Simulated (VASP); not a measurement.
Runs of VASP 6.6.1 on Se. The structure is that of space group Im-3m (No. 229), or close to it. The cells are those of the table. This isn't the form of Se at room conditions, which is trigonal, of chains.

| task | cell | gap on the mesh (eV) | pressure (GPa) |
| --- | --- | --- | --- |
| single point | a = 2.399 Å, angles 109.5°, 1 atom | none | 191.0 |
| single point | a = 2.926 Å, angles 109.5°, 1 atom | none | 0.1 |
| relaxation of cell and atoms | relaxed to 1e-06 GPa from a = 2.926 Å, angles 109.5°, 1 atom | none | 0.0 |
| single point | a = 2.337 Å, angles 109.5°, 1 atom | none | 255.2 |
| single point | a = 2.722 Å, angles 109.5°, 1 atom | none | (a) |

Alike in all rows: level PBEsol; potentials or basis VASP PAW PBE potentials, release 64 (Se); no spin polarisation; k mesh 20 × 20 × 20; cutoff (eV) 500; smearing gaussian 0.1 eV.

Question: Estimate the missing entries.

Answer: (a) 30.4.

Caveats: the PAW data sets were made with another functional, which shifts forces and pressure a little; the cell stands under pressure (at least some runs); the cell is relaxed towards a set pressure, so the run minimises the enthalpy, not the energy (at least some runs).

A k mesh can miss the band edges, and the runs leave out spin-orbit coupling on Se.

A gap of «none» marks levels without a gap at the run's occupations.

Wall time of the runs: PBEsol single point (4 runs), 12 to 15 s each on one MPI rank of Intel Xeon 8259CL; PBEsol cell relaxation, 52 s on one MPI rank of Intel Xeon (Emerald Rapids). Launch command: `mpirun -np 1 vasp_std > vasp.out`. This isn't a like-for-like benchmark. The hosts were shared with other jobs.
